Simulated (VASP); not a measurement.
# Sc2GeTe2 (P4/mmm) in VASP: a series of runs, part 3 of 3

VASP 6.6.1.

**4. Relaxation of cell and atoms, PBE**

Input file INCAR:

```
SYSTEM = Sc2GeTe2
  ALGO = Normal
  EDIFF = 1E-6
  EDIFFG = -0.04
  ENCUT = 600
  GGA = PE
  IBRION = 2
  ISIF = 3
  ISMEAR = 0
  LASPH = .TRUE.
  LCHARG = .FALSE.
  LREAL = .FALSE.
  LWAVE = .FALSE.
  NELM = 60
  NSW = 90
  PREC = Accurate
  SIGMA = 0.1
```

Input file KPOINTS:

```
k-points
0
G
  4 4 2
  0 0 0
```

Input file POSCAR:

```
Sc2GeTe2
1.0
    4.1446208000      0.0000000000      0.0000000000
    0.0000000000      4.1446208000      0.0000000000
    0.0000000000      0.0000000000      8.0853442600
Sc Ge Te
2 1 2
Direct
    0.0000000000      0.0000000000      0.1725645900
    0.0000000000      0.0000000000      0.8274354100
    0.0000000000      0.0000000000      0.5000000000
    0.0000000000      0.5000000000      0.0000000000
    0.5000000000      0.0000000000      0.0000000000
```

On the command line:

```bash
> cat potpaw_PBE.64/Sc_sv/POTCAR potpaw_PBE.64/Ge_d/POTCAR potpaw_PBE.64/Te/POTCAR > POTCAR
> mpirun -np 1 vasp_std > vasp.out
```

Run time: 8.6 min. Hardware: 1 thread of Intel Xeon Platinum 8488C (Sapphire Rapids), shared host; peak memory 0.34 GiB.

Results (log left out):

```yaml
Free_energy: -23.6348 eV
Relaxed_volume: 42.22 Å³/atom
Relaxed_cell: a = 5.035 Å, b = 5.035 Å, c = 8.327 Å, α = 90.00°, β = 90.00°, γ = 90.00°
Space_group_after_relaxing_to_0.1_Å: P4/mmm (No. 123)
Energy_gained_by_relaxing: 1095.5 meV/atom
Ionic_steps: 14
Pressure_after_relaxing: 0.0 GPa
Largest_force_after_relaxing: 0.032 eV/Å
Band_gap_on_the_k_mesh: zero (bands 24 and 25 overlap by 0.23 eV)
```

Forces in eV/Å, atoms in the order of the input:
```
Sc   0.000  0.000  0.032
Sc   0.000  0.000 -0.032
Ge   0.000  0.000  0.000
Te   0.000  0.000  0.000
Te   0.000  0.000  0.000
```

Stress tensor (GPa, compression positive):
```
 0.07  0.00  0.00
 0.00  0.07  0.00
 0.00  0.00 -0.03
```

Step by step:
| step | energy change (eV) | largest force (eV/Å) | pressure (GPa) | volume (Å³) |
| --- | --- | --- | --- | --- |
| 1 | 0.0000 | 7.4598 | 30.49 | 138.89 |
| 2 | -3.3021 | 0.7649 | -5.37 | 274.43 |
| 3 | -5.1703 | 0.0918 | -0.69 | 200.45 |
| 4 | -5.1729 | 0.1383 | -0.46 | 199.07 |
| 5 | -5.1732 | 0.1845 | -0.22 | 197.72 |
| 6 | -5.3308 | 0.1627 | 0.71 | 196.90 |
| 7 | -5.3533 | 0.4601 | 1.38 | 196.29 |
| 8 | -5.4230 | 0.5716 | 0.29 | 205.63 |
| 9 | -5.4322 | 0.6464 | -0.40 | 212.42 |
| 10 | -5.4332 | 0.6283 | -0.23 | 210.62 |
| 11 | -5.4661 | 0.2695 | -0.27 | 211.72 |
| 12 | -5.4743 | 0.0215 | -0.27 | 212.65 |
| 13 | -5.4760 | 0.0404 | 0.26 | 210.05 |
| 14 | -5.4775 | 0.0322 | 0.03 | 211.09 |

Final structure:
```yaml
crystal:
  lattice:
    - [5.03501, 0.00000, 0.00000]
    - [0.00000, 5.03501, 0.00000]
    - [0.00000, 0.00000, 8.32676]
  atoms:
    - { symbol: Sc, position: [0.00000, 0.00000, 0.18794] }
    - { symbol: Sc, position: [0.00000, 0.00000, 0.81206] }
    - { symbol: Ge, position: [0.00000, 0.00000, 0.50000] }
    - { symbol: Te, position: [0.00000, 0.50000, 0.00000] }
    - { symbol: Te, position: [0.50000, 0.00000, 0.00000] }
```

Levels at points of the mesh, in eV from the Fermi level:
```csv
k point,band 21,band 22,band 23,band 24,band 25,band 26,band 27,band 28
"(0.00, 0.00, 0.00)",-0.89,-0.48,-0.48,-0.26,0.64,0.64,0.75,1.32
"(0.50, 0.00, 0.00)",-2.35,-1.94,-0.85,-0.81,0.49,0.55,1.07,1.12
"(0.50, 0.50, 0.00)",-1.37,-0.91,-0.61,-0.61,0.70,0.81,1.06,1.10
"(0.00, 0.00, 0.50)",-1.58,-0.38,-0.38,0.23,0.32,0.32,0.76,1.32
"(0.50, 0.00, 0.50)",-2.35,-1.94,-1.04,-0.51,0.41,0.63,0.90,1.10
"(0.50, 0.50, 0.50)",-1.37,-0.92,-0.34,-0.34,0.64,0.72,0.72,1.06
```

Caveat: the k points lie up to 0.38 Å⁻¹ apart in the final cell; the volume moved by over 15 % at a fixed basis, so the end points are rough; spin-orbit coupling is left out, which moves the levels of the heavy elements.

**5. Single point, PBE**

This run uses another cell than the first one, of 42.22 Å³/atom.

Input file INCAR:

```
ALGO = Normal ; EDIFF = 1E-7
ENCUT = 520 ; GGA = PE
ISIF = 2 ; ISMEAR = 0
LASPH = True ; LCHARG = False
LREAL = False ; LWAVE = False
NBANDS = 32 ; NELM = 80
PREC = Accurate ; SIGMA = 0.1
```

Input file KPOINTS:

```
k-points
0
Gamma
  8 8 6
```

Input file POSCAR:

```
Sc2GeTe2
1.0
    5.0418532766      0.0000000000      0.0000000000
    0.0000000000      5.0418532766      0.0000000000
    0.0000000000      0.0000000000      8.3052383401
Sc Ge Te
2 1 2
Direct
    0.0000000000      0.0000000000      0.1855862966
    0.0000000000      0.0000000000      0.8144137034
    0.0000000000      0.0000000000      0.5000000000
    0.0000000000      0.5000000000      0.0000000000
    0.5000000000      0.0000000000      0.0000000000
```

Potentials or basis: VASP PAW PBE potentials, release 64 (Sc_sv, Ge_d, Te).

On the command line:

```bash
> cat potpaw_PBE.64/Sc_sv/POTCAR potpaw_PBE.64/Ge_d/POTCAR potpaw_PBE.64/Te/POTCAR > POTCAR
> mpirun -np 1 vasp_std > vasp.out
```

OUTCAR:

```text
EDIFF = 1E-7
   ENCUT = 520
   GGA = PE
   ISIF = 2
   ISMEAR = 0
   LASPH = True
   LREAL = False
   NELM = 80
   PREC = Accurate

 ion  position               nearest neighbor table
   1  0.000  0.000  0.186-   3 2.61   4 2.95   5 2.95   4 2.95   5 2.95   2 3.08
   2  0.000  0.000  0.814-   3 2.61   4 2.95   5 2.95   4 2.95   5 2.95   1 3.08
   3  0.000  0.000  0.500-   1 2.61   2 2.61
   4  0.000  0.500  0.000-   1 2.95   2 2.95   1 2.95   2 2.95   5 3.57   5 3.57   5 3.57   5 3.57

   5  0.500  0.000  0.000-   1 2.95   2 2.95   1 2.95   2 2.95   4 3.57   4 3.57   4 3.57   4 3.57

[... 1045 lines left out ...]
  -------------------------------------------------------------------------------------
  Total        0.0304366      0.0304366      0.0954597      0.0000000      0.0000000      0.0000000
  in kB        0.2309800      0.2309800      0.7244327      0.0000000      0.0000000      0.0000000
  external PRESSURE =       0.3954643 kB  Pullay stress =       0.0000000 kB

 VOLUME and BASIS-vectors are now :
 -----------------------------------------------------------------------------
  energy-cutoff  :      520.00
  volume of cell :      211.12
      direct lattice vectors                 reciprocal lattice vectors
     5.041853277  0.000000000  0.000000000     0.198339766  0.000000000  0.000000000
     0.000000000  5.041853277  0.000000000     0.000000000  0.198339766  0.000000000
     0.000000000  0.000000000  8.305238340     0.000000000  0.000000000  0.120405936

 POSITION                                       TOTAL-FORCE (eV/Angst)
 -----------------------------------------------------------------------------------
      0.00000      0.00000      1.54134        -0.000000     -0.000000      0.008229
      0.00000      0.00000      6.76390         0.000000      0.000000     -0.008229
      0.00000      0.00000      4.15262        -0.000000      0.000000      0.000000
      0.00000      2.52093      0.00000        -0.000000      0.000000      0.000000
      2.52093      0.00000      0.00000        -0.000000      0.000000      0.000000
 -----------------------------------------------------------------------------------
    total drift:                               -0.000000     -0.000000      0.000000

  FREE ENERGIE OF THE ION-ELECTRON SYSTEM (eV)
  ---------------------------------------------------
  free  energy   TOTEN  =       -23.7471910672 eV

  energy  without entropy=      -23.7353050561  energy(sigma->0) =      -23.74124806
```

Run time: 5.9 min. Hardware: 1 thread of Intel Xeon Platinum 8488C (Sapphire Rapids), shared host; peak memory 0.59 GiB.

What came out:

* Free energy: -23.7472 eV
* Pressure: 0.0 GPa
* Largest force: 0.008 eV/Å
* Band gap on the k mesh: zero (bands 24 and 25 overlap by 0.20 eV)

Forces on the atoms (eV/Å):
```
Sc   0.000  0.000  0.008
Sc   0.000  0.000 -0.008
Ge   0.000  0.000  0.000
Te   0.000  0.000  0.000
Te   0.000  0.000  0.000
```

Levels at points of the mesh, in eV from the Fermi level:
| k point | band 20 | band 21 | band 22 | band 23 | band 24 | band 25 | band 26 | band 27 | band 28 | band 29 |
| --- | --- | --- | --- | --- | --- | --- | --- | --- | --- | --- |
| (0.00, 0.00, 0.00) | -2.45 | -1.00 | -0.51 | -0.51 | -0.32 | 0.55 | 0.55 | 0.68 | 1.28 | 1.53 |
| (0.50, 0.00, 0.00) | -2.71 | -2.36 | -1.93 | -0.96 | -0.90 | 0.39 | 0.44 | 1.01 | 1.08 | 1.31 |
| (0.50, 0.50, 0.00) | -2.57 | -1.46 | -1.02 | -0.71 | -0.71 | 0.67 | 0.70 | 1.01 | 1.05 | 1.30 |
| (0.00, 0.00, 0.50) | -2.46 | -1.69 | -0.41 | -0.41 | 0.18 | 0.23 | 0.23 | 0.69 | 1.27 | 1.57 |
| (0.50, 0.00, 0.50) | -2.76 | -2.36 | -1.93 | -1.16 | -0.58 | 0.32 | 0.53 | 0.83 | 1.01 | 1.06 |
| (0.50, 0.50, 0.50) | -2.60 | -1.46 | -1.05 | -0.42 | -0.42 | 0.61 | 0.62 | 0.62 | 0.99 | 1.04 |

Caveat: spin-orbit coupling is left out, which moves the levels of the heavy elements.

**6. Overview**

| task | cell | k mesh | cutoff (eV) | gap on the mesh (eV) | pressure (GPa) | largest force (eV/Å) |
| --- | --- | --- | --- | --- | --- | --- |
| single point | a = 4.145, b = 4.145, c = 8.085 Å, 5 atoms, atomic positions A | 4 × 4 × 2 | 520 | none | 30.5 | 7.46 |
| single point | a = 5.051, b = 5.051, c = 8.292 Å, 5 atoms, atomic positions B | 4 × 4 × 2 | 520 | none | 0.1 | 0.03 |
| relaxation of cell and atoms | relaxed from a = 4.145, b = 4.145, c = 8.085 Å, 5 atoms, atomic positions A | 4 × 4 × 2 | 600 | none | 0.0 | 0.03 |
| single point | a = 5.042, b = 5.042, c = 8.305 Å, 5 atoms, atomic positions C | 8 × 8 × 6 | 520 | none | 0.0 | 0.01 |

Alike in all rows: level PBE; potentials or basis VASP PAW PBE potentials, release 64 (Sc_sv, Ge_d, Te); no spin polarisation; smearing gaussian 0.1 eV.

Caveats: some runs use coarse meshes; spin-orbit coupling is left out, which moves the levels of the heavy elements; forces of over 1 eV/Å act on the atoms, so gaps and moduli don't describe the material at rest (at least some runs); the volume moved by over 15 % at a fixed basis, so the end points are rough (at least some runs).

Total energies depend on the potentials used, so only differences within one code and one set of settings carry meaning.
